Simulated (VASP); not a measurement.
# SnC30 (a cell with a defect) in VASP: a series of runs, part 2 of 2

VASP 6.6.1.

### 3 Single point, PBE, collinear spin

File INCAR:

```
ALGO     = Normal         # electronic algorithm
EDIFF    = 1E-6           # SCF threshold, eV
ENCUT    = 520            # plane-wave cutoff, eV
GGA      = PE             # functional
GGA_COMPAT= F            
ISIF     = 2              # what is computed and relaxed
ISMEAR   = 0              # smearing method
ISPIN    = 2              # spin polarisation
LASPH    = T              # aspherical terms in the spheres
LCHARG   = F              # write CHGCAR
LORBIT   = 11             # projections on sites
LREAL    = Auto         
LWAVE    = F              # write WAVECAR
MAGMOM   = 0 0 0.02 0.02 0.02 0.02 0.02 0.14 0.02 0.02 0.14 0.02 0 0.02 0.14 0 0.02 0.14 0.02 0.02 0.14 0.14 0.02 0.02 0.02 0.02 0 0 0.02 0.02 0.04 # initial moments
NBANDS   = 92             # bands
NELM     = 200            # most SCF steps
NUPDOWN  = 2.0            # fixed moment
PREC     = Accurate       # precision mode
SIGMA    = 0.01           # smearing width, eV
```

File KPOINTS:

```
Automatic mesh
0
Gamma
  1 1 1
  0.25 0.25 0.25
```

File POSCAR:

```
SnC30
1.0
   -3.5716218700      3.5716218700      3.5716218700
    3.5716218700     -3.5716218700      3.5716218700
    3.5716218700      3.5716218700     -3.5716218700
C Sn
30 1
Direct
    0.0036440751      0.0023625749      0.0033128420
    0.0036406088      0.2528176639      0.7528381832
   -0.0001922318      0.5005056607      0.5051437257
   -0.0001966632      0.7546360801      0.2509966604
    0.2554032351      0.0042364896      0.7547274885
    0.2513313228      0.2489943922      0.5051378260
    0.2513370912      0.7546460984     -0.0005220639
    0.5010495325      0.0282537294      0.5007301725
    0.5054601845      0.2489989647      0.2509930137
    0.5054551186      0.5005188848     -0.0005270162
    0.5010476646      0.7502200463      0.7787281265
    0.7550465917      0.0042211209      0.2550930970
    0.7531709017      0.2528188779      0.0033154615
    0.7550485790      0.5045774663      0.7547202051
    0.7790620086      0.7502114987      0.5007172402
    0.0036055700      0.0023092428      0.7527906588
    0.0016924644      0.2508725851      0.5010185653
   -0.0222783146      0.5048854903      0.2553905993
    0.0016773020      0.7505066926      0.0013417963
    0.2513026753      0.0061507137      0.5050965206
    0.2557093526      0.2269084757      0.2553835087
    0.2557276314      0.5048999349     -0.0226135618
    0.2513069313      0.7546030064      0.7566407623
    0.5054105289      0.0061521716      0.2509742847
    0.5013312717      0.2508742433      0.0013552160
    0.5054286826      0.5004884140      0.7566416299
    0.7531087406      0.0022906130      0.0032751844
    0.7531216190      0.2527821723      0.7527888668
    0.7569572378      0.5004741236      0.5050893755
    0.7569556269      0.7545830765      0.2509686424
    0.3783983510      0.6275833676      0.3780754591
```

Potentials or basis: VASP PAW PBE potentials, release 64 (C, Sn_d).

Launch:

```console
$ cat potpaw_PBE.64/C/POTCAR potpaw_PBE.64/Sn_d/POTCAR > POTCAR
$ mpirun -np 1 vasp_std > vasp.out
```

OUTCAR:

```text
EDIFF = 1E-6
   ENCUT = 520
   GGA = PE
   ISIF = 2
   ISMEAR = 0
   ISPIN = 2
   LASPH = T
   LORBIT = 11
   LREAL = Auto
   NELM = 200
   NUPDOWN = 2.0
   PREC = Accurate

 ion  position               nearest neighbor table
   1  0.004  0.002  0.003-  21 1.51  16 1.55  27 1.55  19 1.55
   2  0.004  0.253  0.753-  22 1.51  16 1.55  28 1.55  17 1.55
   3  1.000  0.501  0.505-  29 1.50  18 1.52  17 1.54  23 1.56  31 2.67
   4  1.000  0.755  0.251-  30 1.50  18 1.52  19 1.54  20 1.56  31 2.67
   5  0.255  0.004  0.755-  25 1.52  20 1.54  23 1.54  16 1.55
   6  0.251  0.249  0.505-  20 1.50  21 1.52  17 1.54  26 1.56  31 2.67
   7  0.251  0.755  0.999-  23 1.50  22 1.52  19 1.54  24 1.56  31 2.67
   8  0.501  0.028  0.501-  28 1.51  20 1.52  24 1.52  31 2.10
   9  0.505  0.249  0.251-  24 1.50  21 1.52  25 1.54  29 1.56  31 2.67
  10  0.505  0.501  0.999-  26 1.50  22 1.52  25 1.54  30 1.56  31 2.67
  11  0.501  0.750  0.779-  27 1.51  26 1.52  23 1.52  31 2.10
  12  0.755  0.004  0.255-  17 1.52  30 1.54  24 1.54  27 1.55
  13  0.753  0.253  0.003-  18 1.51  27 1.55  28 1.55  25 1.55
  14  0.755  0.505  0.755-  19 1.52  26 1.54  29 1.54  28 1.55
  15  0.779  0.750  0.501-  16 1.51  29 1.52  30 1.52  31 2.10
  16  0.004  0.002  0.753-  15 1.51   2 1.55   1 1.55   5 1.55
  17  0.002  0.251  0.501-  12 1.52   3 1.54   6 1.54   2 1.55
  18  0.978  0.505  0.255-  13 1.51   3 1.52   4 1.52  31 2.10
[... 438 lines left out ...]
      direct lattice vectors                 reciprocal lattice vectors
    -3.571621870  3.571621870  3.571621870     0.000000000  0.139992423  0.139992423
     3.571621870 -3.571621870  3.571621870     0.139992423  0.000000000  0.139992423
     3.571621870  3.571621870 -3.571621870     0.139992423  0.139992423  0.000000000

 POSITION                                       TOTAL-FORCE (eV/Angst)
 -----------------------------------------------------------------------------------
      0.00726      0.01641      0.00962         0.000988     -0.007002      0.000077
      3.57882      1.79889     -1.77288         0.000945      0.002765     -0.007706
      0.02086      3.58750      3.55437         0.008462      0.013271     -0.006683
      0.02082      1.77211      5.36973         0.007102     -0.009760      0.017790
      1.79853      3.59267     -1.76827        -0.003946      0.003498      0.000820
      1.79581      1.81251     -0.01719         0.015709      0.006701     -0.006717
[... 23 lines left out ...]
      0.88789      0.90484      4.50228        -0.003125     -0.017132      0.005312
      2.24034      0.46035      2.24264         0.003754     -0.003695      0.005792
 -----------------------------------------------------------------------------------
    total drift:                                0.085055      0.093377      0.088244

  FREE ENERGIE OF THE ION-ELECTRON SYSTEM (eV)
  ---------------------------------------------------
  free  energy   TOTEN  =      -264.8163139604 eV

  energy  without entropy=     -264.8163139604  energy(sigma->0) =     -264.81631396

 total charge

# of ion       s       p       d       tot
------------------------------------------
    1        0.823   1.748   0.000   2.571
    2        0.823   1.749   0.000   2.571
    3        0.833   1.775   0.000   2.608
    4        0.833   1.775   0.000   2.607
    5        0.829   1.763   0.000   2.592
    6        0.833   1.775   0.000   2.608
[... 23 lines left out ...]
   30        0.833   1.775   0.000   2.608
   31        1.108   1.684  10.359  13.151
--------------------------------------------------
tot         26.018  54.778  10.359  91.154

 magnetization (x)

# of ion       s       p       d       tot
------------------------------------------
    1       -0.000   0.003   0.000   0.003
    2       -0.000   0.003   0.000   0.003
    3        0.000   0.016   0.000   0.016
    4        0.000   0.016   0.000   0.016
    5        0.002   0.026   0.000   0.027
    6        0.000   0.016   0.000   0.016
[... 23 lines left out ...]
   30        0.000   0.016   0.000   0.016
   31       -0.019  -0.022   0.178   0.137
--------------------------------------------------
tot          0.068   1.232   0.178   1.478
```

OSZICAR:

```text
N       E                     dE             d eps       ncg     rms          rms(c)
DAV:   1     0.107594315089E+04    0.10759E+04   -0.63283E+04   368   0.166E+03
DAV:   2    -0.114061736738E+03   -0.11900E+04   -0.10776E+04   416   0.427E+02
DAV:   3    -0.267449564839E+03   -0.15339E+03   -0.14765E+03   424   0.139E+02
DAV:   4    -0.275932345111E+03   -0.84828E+01   -0.83671E+01   464   0.343E+01
DAV:   5    -0.276293534608E+03   -0.36119E+00   -0.36010E+00   488   0.663E+00    0.234E+01
DAV:   6    -0.267324845740E+03    0.89687E+01   -0.91433E+00   560   0.178E+01    0.134E+01
DAV:   7    -0.264748018497E+03    0.25768E+01   -0.69255E+00   544   0.114E+01    0.418E+00
DAV:   8    -0.264799546763E+03   -0.51528E-01   -0.59702E-01   488   0.351E+00    0.228E+00
DAV:   9    -0.264815019855E+03   -0.15473E-01   -0.44744E-02   544   0.122E+00    0.944E-01
DAV:  10    -0.264816210426E+03   -0.11906E-02   -0.84390E-03   440   0.440E-01    0.398E-01
DAV:  11    -0.264816170069E+03    0.40357E-04   -0.13298E-03   544   0.181E-01    0.752E-02
DAV:  12    -0.264816263199E+03   -0.93130E-04   -0.16764E-04   432   0.553E-02    0.354E-02
DAV:  13    -0.264816302246E+03   -0.39047E-04   -0.48663E-05   496   0.311E-02    0.177E-02
DAV:  14    -0.264816311619E+03   -0.93728E-05   -0.89397E-06   448   0.141E-02    0.731E-03
DAV:  15    -0.264816313885E+03   -0.22655E-05   -0.29549E-06   360   0.903E-03    0.219E-03
DAV:  16    -0.264816313960E+03   -0.75834E-07   -0.44299E-07   256   0.353E-03
   1 F= -.26481631E+03 E0= -.26481631E+03  d E =-.121961E-28  mag=     2.0000
```

stdout:

```text
POSCAR found type information on POSCAR C Sn
 POSCAR found :  2 types and      31 ions
 scaLAPACK will be used
 LDA part: xc-table for (Slater+PW92), standard interpolation
 POSCAR, INCAR and KPOINTS ok, starting setup
 FFT: planning ... GRIDC
 FFT: planning ... GRID_SOFT
 FFT: planning ... GRID
 WAVECAR not read
 entering main loop
```

Wall time 1.7 min (1 thread of Intel Xeon (Emerald Rapids), shared host); peak memory 0.4 GiB.

Results:

```
Free energy                                           : -264.8163 eV
Pressure                                              : 25.5 GPa
Largest force                                         : 0.024 eV/Å
Net moment                                            : 2.00 μB per cell
Site moments                                          : C +0.00, +0.02, +0.03, +0.16 (each value once); Sn +0.14 μB
Valence electrons inside the program's atomic spheres : C 2.57, 2.61, 2.59, 2.62 (each value once); Sn 13.15
```

Forces in eV/Å, atoms in the order of the input:
```
C    0.001 -0.007  0.000
C    0.001  0.003 -0.008
C    0.008  0.013 -0.007
C    0.007 -0.010  0.018
C   -0.004  0.003  0.001
C    0.016  0.007 -0.007
C    0.018 -0.010  0.005
C   -0.014  0.012 -0.014
C   -0.008  0.007  0.015
C   -0.008  0.019  0.005
C   -0.012 -0.011  0.012
C    0.001  0.002  0.001
C   -0.010  0.001  0.000
C    0.003 -0.002  0.003
C    0.016 -0.013 -0.013
C    0.011  0.000 -0.003
C    0.000  0.002  0.003
C   -0.013  0.006  0.009
C    0.005  0.005  0.002
C    0.002 -0.003 -0.018
C    0.007 -0.010  0.006
C    0.009  0.006 -0.016
C    0.004 -0.018 -0.005
C   -0.017 -0.001  0.004
C    0.004  0.004  0.004
C   -0.017 -0.001 -0.006
C   -0.002  0.000  0.015
C   -0.001  0.013 -0.004
C   -0.006  0.002 -0.016
C   -0.003 -0.017  0.005
Sn   0.004 -0.004  0.006
```

Stress tensor (GPa, compression positive):
```
 25.52 -11.17 -11.18
-11.17  25.55 -11.17
-11.18 -11.17  25.52
```

Caveat: the k points lie up to 1.24 Å⁻¹ apart, too coarse for converged energies, forces and pressures; the total moment is fixed, so each spin has its own Fermi level and the state may be an excited one.
